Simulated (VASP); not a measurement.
# GaCuSe2 (P4/mmm) in VASP: further runs

GaCuSe2 is run at these levels: PBE; tasks: single point.

Program: VASP 6.6.1. These are calculated values, not measurements. Logs are shortened: lines on timing, memory, paths and dates and some standing lists are left out, and cuts for length are marked.

## 1. The cell of the first run

The structure is tetragonal, space group P4/mmm (No. 123). Conventional cell: a = 3.730 Å, b = 3.730 Å, c = 5.255 Å, α = 90.00°, β = 90.00°, γ = 90.00°. Within 3.5 Å of Cu (site symmetry 4/mmm) lie 6 Se at 2.63 to 2.64 Å. Se (site symmetry 4/mmm) has 2 Cu at 2.63 Å and 4 Ga at 2.64 Å within 3.5 Å. Within 3.5 Å of Se (site symmetry 4/mmm) lie 2 Ga at 2.63 Å and 4 Cu at 2.64 Å. Within 3.5 Å of Ga (site symmetry 4/mmm) lie 6 Se at 2.63 to 2.64 Å.

## 2. Single point, PBE, collinear spin, zero start

File INCAR:

```
PREC = Accurate
ENCUT = 520
EDIFF = 1E-6
ISMEAR = -1
SIGMA = 0.02
LREAL = False
LASPH = True
NELM = 150
ALGO = Normal
ISIF = 2
LWAVE = False
LCHARG = True
ISPIN = 2
MAGMOM = 0 0 0 0
LORBIT = 11
LMAXMIX = 4
GGA = PE
LELF = True
LVHAR = True
NBANDS = 30
```

File KPOINTS:

```
regular mesh
0
Gamma
  6 6 4
```

File POSCAR:

```
GaCuSe2
1.0
    3.7295715113      0.0000000000      0.0000000000
    0.0000000000      3.7295715113      0.0000000000
    0.0000000000      0.0000000000      5.2545561345
Cu Se Ga
1 2 1
Direct
    0.0000000000      0.0000000000      0.0000000000
    0.0000000000      0.0000000000      0.5000000000
    0.5000000000      0.5000000000      0.0000000000
    0.5000000000      0.5000000000      0.5000000000
```

Potentials or basis: VASP PAW PBE potentials, release 64 (Cu, Se, Ga_d).

Started as:

```sh
> cat potpaw_PBE.64/Cu/POTCAR potpaw_PBE.64/Se/POTCAR potpaw_PBE.64/Ga_d/POTCAR > POTCAR
> mpirun -np 1 vasp_std > vasp.out
```

OUTCAR:

```text
PREC = Accurate
   ENCUT = 520
   EDIFF = 1E-6
   ISMEAR = -1
   LREAL = False
   LASPH = True
   NELM = 150
   ISIF = 2
   ISPIN = 2
   LORBIT = 11
   GGA = PE

 ion  position               nearest neighbor table
   1  0.000  0.000  0.000-   2 2.63   2 2.63   3 2.64   3 2.64   3 2.64   3 2.64
   2  0.000  0.000  0.500-   1 2.63   1 2.63   4 2.64   4 2.64   4 2.64   4 2.64
   3  0.500  0.500  0.000-   4 2.63   4 2.63   1 2.64   1 2.64   1 2.64   1 2.64
   4  0.500  0.500  0.500-   3 2.63   3 2.63   2 2.64   2 2.64   2 2.64   2 2.64

  LATTYP: Found a simple tetragonal cell.
 ALAT       =     3.7295715113
 C/A-ratio  =     1.4088900343

  Lattice vectors:

 A1 = (   3.7295715113,   0.0000000000,   0.0000000000)
 A2 = (   0.0000000000,   3.7295715113,   0.0000000000)
 A3 = (   0.0000000000,   0.0000000000,   5.2545561345)

Analysis of symmetry for initial positions (statically):
=====================================================================
 Subroutine PRICEL returns:
 Original cell was already a primitive cell.

 Routine SETGRP: Setting up the symmetry group for a
 simple tetragonal supercell.

 Subroutine GETGRP returns: Found 16 space group operations
 (whereof 16 operations were pure point group operations)
 out of a pool of 16 trial point group operations.

The static configuration has the point symmetry D_4h.

Analysis of symmetry for dynamics (positions and initial velocities):
=====================================================================
 Subroutine PRICEL returns:
 Original cell was already a primitive cell.

 Routine SETGRP: Setting up the symmetry group for a
 simple tetragonal supercell.

 Subroutine GETGRP returns: Found 16 space group operations
 (whereof 16 operations were pure point group operations)
 out of a pool of 16 trial point group operations.

The dynamic configuration has the point symmetry D_4h.

Analysis of structural, dynamic, and magnetic symmetry:
=====================================================================
 Subroutine PRICEL returns:
 Original cell was already a primitive cell.

 Routine SETGRP: Setting up the symmetry group for a
 simple tetragonal supercell.

 Subroutine GETGRP returns: Found 16 space group operations
 (whereof 16 operations were pure point group operations)
 out of a pool of 16 trial point group operations.

The overall configuration has the point symmetry D_4h.

 Subroutine INISYM returns: Found 16 space group operations
 (whereof 16 operations are pure point group operations),
 and found     1 'primitive' translations

----------------------------------------------------------------------------------------

                                     Primitive cell

  volume of cell :      73.0893

  direct lattice vectors                    reciprocal lattice vectors
     3.729571511  0.000000000  0.000000000     0.268127316  0.000000000  0.000000000
     0.000000000  3.729571511  0.000000000     0.000000000  0.268127316  0.000000000
     0.000000000  0.000000000  5.254556134     0.000000000  0.000000000  0.190311032

  length of vectors
     3.729571511  3.729571511  5.254556134     0.268127316  0.268127316  0.190311032

  position of ions in fractional coordinates (direct lattice)
     0.000000000  0.000000000  0.000000000
     0.000000000  0.000000000  0.500000000
     0.500000000  0.500000000  0.000000000
     0.500000000  0.500000000  0.500000000

  ion indices of the primitive-cell ions
   primitive index   ion index
                 1           1
                 2           2
                 3           3
                 4           4

----------------------------------------------------------------------------------------

 KPOINTS: regular mesh

Automatic generation of k-mesh.
 Grid dimensions read from file:
 generate k-points for:    6    6    4

 Generating k-lattice:

  Cartesian coordinates                     Fractional coordinates (reciprocal lattice)
     0.044687886  0.000000000  0.000000000     0.166666667  0.000000000  0.000000000
     0.000000000  0.044687886  0.000000000     0.000000000  0.166666667  0.000000000
     0.000000000  0.000000000  0.047577758     0.000000000  0.000000000  0.250000000

  Length of vectors
     0.044687886  0.044687886  0.047577758

  Shift w.r.t. Gamma in fractional coordinates (k-lattice)
     0.000000000  0.000000000  0.000000000

 Subroutine IBZKPT returns following result:
 ===========================================

 Found     30 irreducible k-points:

 Following reciprocal coordinates:
            Coordinates               Weight
  0.000000  0.000000  0.000000      1.000000
  0.166667  0.000000  0.000000      4.000000
  0.333333  0.000000  0.000000      4.000000
  0.500000  0.000000  0.000000      2.000000
  0.166667  0.166667  0.000000      4.000000
  0.333333  0.166667  0.000000      8.000000
[... 16 lines left out ...]
  0.333333  0.000000  0.500000      4.000000
  0.500000  0.000000  0.500000      2.000000
 [... further k-points ...]
   k-points           NKPTS =     30   k-points in BZ     NKDIM =     30   number of bands    NBANDS=     30
   number of dos      NEDOS =    301   number of ions     NIONS =      4
   total plane-waves  NPLWV =  31360
   dimension x,y,z NGX =    28 NGY =   28 NGZ =   40
   dimension x,y,z NGXF=    56 NGYF=   56 NGZF=   80
   ions per type =               1   2   1
   NGX,Y,Z   is equivalent  to a cutoff of  12.48, 12.48, 12.66 a.u.
   NGXF,Y,Z  is equivalent  to a cutoff of  24.96, 24.96, 25.31 a.u.
 SYSTEM =  unknown system
   PREC   = accura    normal or accurate (medium, high low for compatibility)
   ISTART =      0    job   : 0-new  1-cont  2-samecut
   ICHARG =      2    charge: 1-file 2-atom 10-const
   ISPIN  =      2    spin polarized calculation?
   LNONCOLLINEAR =      F non collinear calculations
   LSORBIT =      F    spin-orbit coupling
   LASPH  =      T    aspherical Exc in radial PAW
   ENCUT  =  520.0 eV  38.22 Ry    6.18 a.u.   6.93  6.93  9.77*2*pi/ulx,y,z
   NELM   =    150;   NELMIN=  2; NELMDL= -5     # of ELM steps
   EDIFF  = 0.1E-05   stopping-criterion for ELM
   LREAL  =      F    real-space projection
   EDIFFG = 0.1E-04   stopping-criterion for IOM
   NSW    =      0    number of steps for IOM
   IBRION =     -1    ionic relax: 0-MD 1-quasi-New 2-CG
   NFREE  =      0    steps in history (QN), initial steepest desc. (CG)
   ISIF   =      2    stress and relaxation
   ISYM   =      2    0-nonsym 1-usesym 2-fastsym
   POTIM  = 0.5000    time-step for ionic-motion
   TEBEG  =    0.0;   TEEND  =   0.0 temperature during run
   PSTRESS=    0.0 pullay stress
   NELECT =      36.0000    total number of electrons
   NUPDOWN=      -1.0000    fix difference up-down
   EMIN   =  10.00;   EMAX   =-10.00  energy-range for DOS
   EFERMI =   0.00;   METHOD = LEGACY
   ISMEAR =    -1;   SIGMA  =   0.02  broadening in eV -4-tet -1-fermi 0-gaus
   EFERMI_NEDOS =   21; number of points for ismear=-14 and -15
   IALGO  =     38    algorithm
   IMIX   =      4    mixing-type and parameters
     AMIX     =   0.40;   BMIX     =  1.00
     AMIX_MAG =   1.60;   BMIX_MAG =  1.00
  volume/ion in A,a.u.               =      18.27       123.31
  Fermi-wavevector in a.u.,A,eV,Ry     =   1.292878  2.443186 22.742610  1.671535
  Thomas-Fermi vector in A             =   2.424559
   LORBIT       =     11    0 simple, 1 ext, 2 COOP (PROOUT), +10 PAW based schemes
   GGA     = PE    functional components
   LHFCALC =     F    Hartree Fock is set to
   AEXX    =    0.0000 exact exchange contribution
   IVDW    =     0    specifies the selected vdW correction
   LEPSILON=     F    determine dielectric tensor
   LRPA    =     F    only Hartree local field effects (RPA)
 spin polarized calculation
  energy-cutoff  :      520.00
  volume of cell :       73.09
 maximum number of plane-waves:      1984
 NGX is ok and might be reduce to    28

 number of electron      36.0000017 magnetization       0.0000112

 number of electron      36.0000017 magnetization      -0.0000007

 Free energy of the ion-electron system (eV)
  ---------------------------------------------------
  ext. energy  EPLUGINS =         0.00000000
  ---------------------------------------------------
  free energy    TOTEN  =       -14.60389006 eV

  energy without entropy =      -14.60285605  energy(sigma->0) =      -14.60337305

 E-fermi :   5.6651     XC(G=0): -10.7826

 val. band max:        5.6252379540   @ k =   0.3333   0.0000   0.5000
 cond. band min:       5.7233772167   @ k =   0.3333   0.0000   0.2500
 fundamental gap:      0.0981392627
 Fermi energy:         5.6651006718

 spin component 1

 k-point     1 :       0.0000    0.0000    0.0000
  band No.  band energies     occupation
      1      -9.7161      1.00000
      2      -9.4979      1.00000
      3      -9.4923      1.00000
      4      -9.4412      1.00000
      5      -9.4412      1.00000
      6      -9.2874      1.00000
[... 781 lines left out ...]
     29      18.9122      0.00000
     30      19.1659      0.00000

 [... further k-points ...]

 spin component 2

 k-point     1 :       0.0000    0.0000    0.0000
  band No.  band energies     occupation
      1      -9.7161      1.00000
      2      -9.4979      1.00000
      3      -9.4923      1.00000
      4      -9.4412      1.00000
      5      -9.4412      1.00000
      6      -9.2874      1.00000
[... 781 lines left out ...]
     29      18.9132      0.00000
     30      19.2147      0.00000

 [... further k-points ...]

------------------------ aborting loop because EDIFF is reached ----------------------------------------

  FORCE on cell =-STRESS in cart. coord.  units (eV):
  Direction    XX          YY          ZZ          XY          YZ          ZX
  --------------------------------------------------------------------------------------
  -------------------------------------------------------------------------------------
  Total        1.0692692      1.0692692      1.0499807      0.0000000      0.0000000      0.0000000
  in kB       23.4392507     23.4392507     23.0164320      0.0000000      0.0000000      0.0000000
  external PRESSURE =      23.2983111 kB  Pullay stress =       0.0000000 kB

 VOLUME and BASIS-vectors are now :
 -----------------------------------------------------------------------------
  energy-cutoff  :      520.00
  volume of cell :       73.09
      direct lattice vectors                 reciprocal lattice vectors
     3.729571511  0.000000000  0.000000000     0.268127316  0.000000000  0.000000000
     0.000000000  3.729571511  0.000000000     0.000000000  0.268127316  0.000000000
     0.000000000  0.000000000  5.254556134     0.000000000  0.000000000  0.190311032

 POSITION                                       TOTAL-FORCE (eV/Angst)
 -----------------------------------------------------------------------------------
      0.00000      0.00000      0.00000         0.000000      0.000000      0.000000
      0.00000      0.00000      2.62728         0.000000      0.000000      0.000000
      1.86479      1.86479      0.00000         0.000000      0.000000      0.000000
      1.86479      1.86479      2.62728         0.000000      0.000000      0.000000
 -----------------------------------------------------------------------------------
    total drift:                                0.000000      0.000000      0.000000

  FREE ENERGIE OF THE ION-ELECTRON SYSTEM (eV)
  ---------------------------------------------------
  free  energy   TOTEN  =       -14.6038900565 eV

  energy  without entropy=      -14.6028560452  energy(sigma->0) =      -14.60337305

 total charge

# of ion       s       p       d       tot
------------------------------------------
    1        0.338   0.264   9.217   9.819
    2        1.468   2.334   0.049   3.850
    3        1.470   2.300   0.045   3.815
    4        0.948   0.562  10.009  11.519
--------------------------------------------------
tot          4.224   5.459  19.320  29.003

 magnetization (x)

# of ion       s       p       d       tot
------------------------------------------
    1       -0.000  -0.000   0.000  -0.000
    2        0.000   0.000   0.000   0.000
    3        0.000  -0.000   0.000   0.000
    4       -0.000   0.000  -0.000   0.000
--------------------------------------------------
tot          0.000   0.000  -0.000   0.000
```

It took 2.1 min on 1 thread of Intel Xeon Platinum 8259CL at 2.50GHz (Skylake/Cascade Lake), shared host; peak memory 0.26 GiB.

What came out:

- Free energy: -14.6039 eV
- Pressure: 2.3 GPa
- Band gap on the k mesh: zero (filled and empty bands overlap)
- Net moment: 0.00 μB per cell
- Valence electrons inside the program's atomic spheres: Cu 9.82; Se 3.85, 3.81; Ga 11.52

Levels at points of the mesh, in eV from the Fermi level:
Spin up:
```csv
k point,band 14,band 15,band 16,band 17,band 18,band 19,band 20,band 21,band 22,band 23
"(0.00, 0.00, 0.00)",-2.44,-2.44,-2.26,-1.19,-1.07,-1.07,1.34,4.08,7.96,7.96
"(0.50, 0.00, 0.00)",-2.33,-2.04,-1.98,-1.66,0.28,1.85,2.34,3.66,5.50,6.42
"(0.50, 0.50, 0.00)",-2.90,-2.63,-2.63,-2.36,-2.24,-2.06,0.33,4.38,4.38,9.45
"(0.00, 0.00, 0.50)",-1.93,-1.93,-1.86,-1.86,-1.50,0.43,2.23,4.49,6.01,6.40
"(0.50, 0.00, 0.50)",-2.26,-1.31,-1.18,0.55,0.59,1.91,2.29,2.67,3.96,4.38
"(0.50, 0.50, 0.50)",-2.29,-2.29,-2.24,-2.14,-1.94,1.15,3.79,4.10,6.68,7.31
```
Spin down:
```tsv
k point	band 14	band 15	band 16	band 17	band 18	band 19	band 20	band 21	band 22	band 23
(0.00, 0.00, 0.00)	-2.44	-2.44	-2.26	-1.19	-1.07	-1.07	1.34	4.08	7.96	7.96
(0.50, 0.00, 0.00)	-2.33	-2.04	-1.98	-1.66	0.28	1.85	2.34	3.66	5.50	6.42
(0.50, 0.50, 0.00)	-2.90	-2.63	-2.63	-2.36	-2.24	-2.06	0.33	4.38	4.38	9.45
(0.00, 0.00, 0.50)	-1.93	-1.93	-1.86	-1.86	-1.50	0.43	2.23	4.49	6.01	6.40
(0.50, 0.00, 0.50)	-2.26	-1.31	-1.18	0.55	0.59	1.91	2.29	2.67	3.96	4.38
(0.50, 0.50, 0.50)	-2.29	-2.29	-2.24	-2.14	-1.94	1.15	3.79	4.10	6.68	7.31
```

With open d or f shells a metallic result of PBE can be an artefact of self-interaction; +U or a hybrid may open a gap.

## 3. Single point, PBE, collinear spin, zero start

File INCAR:

```
SYSTEM = GaCuSe2
  PREC = Accurate
  ENCUT = 520
  EDIFF = 1E-7
  ISMEAR = -1
  SIGMA = 0.02
  LREAL = .False.
  LASPH = .True.
  NELM = 150
  ALGO = Normal
  ISIF = 2
  LWAVE = .False.
  LCHARG = .False.
  ISPIN = 2
  MAGMOM = 0 0 0 0
  LORBIT = 11
  LMAXMIX = 4
  GGA = PE
  NBANDS = 30
```

File KPOINTS:

```
regular mesh
0
Gamma
  6 6 4
  0 0 0
```

POSCAR is that of step 2.

Potentials or basis: VASP PAW PBE potentials, release 64 (Cu, Se, Ga_d).

Started as:

```sh
> cat potpaw_PBE.64/Cu/POTCAR potpaw_PBE.64/Se/POTCAR potpaw_PBE.64/Ga_d/POTCAR > POTCAR
> mpirun -np 1 vasp_std > vasp.out
```

Run time: 2.2 min. Hardware: 1 thread of Intel Xeon Platinum 8259CL at 2.50GHz (Skylake/Cascade Lake), shared host; peak memory 0.26 GiB.

It converged, with:

```
Free energy                                           : -14.6039 eV
Pressure                                              : 2.4 GPa
Band gap on the k mesh                                : zero (filled and empty bands overlap)
Net moment                                            : 0.00 μB per cell
Valence electrons inside the program's atomic spheres : Cu 9.82; Se 3.85, 3.81; Ga 11.52
```

Levels at points of the mesh, in eV from the Fermi level:
Spin up:
| k point | band 14 | band 15 | band 16 | band 17 | band 18 | band 19 | band 20 | band 21 | band 22 | band 23 |
| --- | --- | --- | --- | --- | --- | --- | --- | --- | --- | --- |
| (0.00, 0.00, 0.00) | -2.44 | -2.44 | -2.26 | -1.19 | -1.07 | -1.07 | 1.34 | 4.08 | 7.96 | 7.96 |
| (0.50, 0.00, 0.00) | -2.33 | -2.04 | -1.98 | -1.66 | 0.28 | 1.85 | 2.34 | 3.66 | 5.50 | 6.42 |
| (0.50, 0.50, 0.00) | -2.90 | -2.63 | -2.63 | -2.36 | -2.24 | -2.06 | 0.33 | 4.38 | 4.38 | 9.45 |
| (0.00, 0.00, 0.50) | -1.93 | -1.93 | -1.86 | -1.86 | -1.50 | 0.43 | 2.23 | 4.49 | 6.01 | 6.40 |
| (0.50, 0.00, 0.50) | -2.26 | -1.31 | -1.18 | 0.55 | 0.59 | 1.91 | 2.29 | 2.67 | 3.96 | 4.38 |
| (0.50, 0.50, 0.50) | -2.29 | -2.29 | -2.24 | -2.14 | -1.94 | 1.15 | 3.79 | 4.10 | 6.68 | 7.31 |
Spin down:
```tsv
k point	band 15	band 16	band 17	band 18	band 19	band 20	band 21	band 22
(0.00, 0.00, 0.00)	-2.44	-2.26	-1.19	-1.07	-1.07	1.34	4.08	7.96
(0.50, 0.00, 0.00)	-2.04	-1.98	-1.66	0.28	1.85	2.34	3.66	5.50
(0.50, 0.50, 0.00)	-2.63	-2.63	-2.36	-2.24	-2.06	0.33	4.38	4.38
(0.00, 0.00, 0.50)	-1.93	-1.86	-1.86	-1.50	0.43	2.23	4.49	6.01
(0.50, 0.00, 0.50)	-1.31	-1.18	0.55	0.59	1.91	2.29	2.67	3.96
(0.50, 0.50, 0.50)	-2.29	-2.24	-2.14	-1.94	1.15	3.79	4.10	6.68
```

The gap in the log of VASP goes by the Fermi energy; the results here count the filled bands.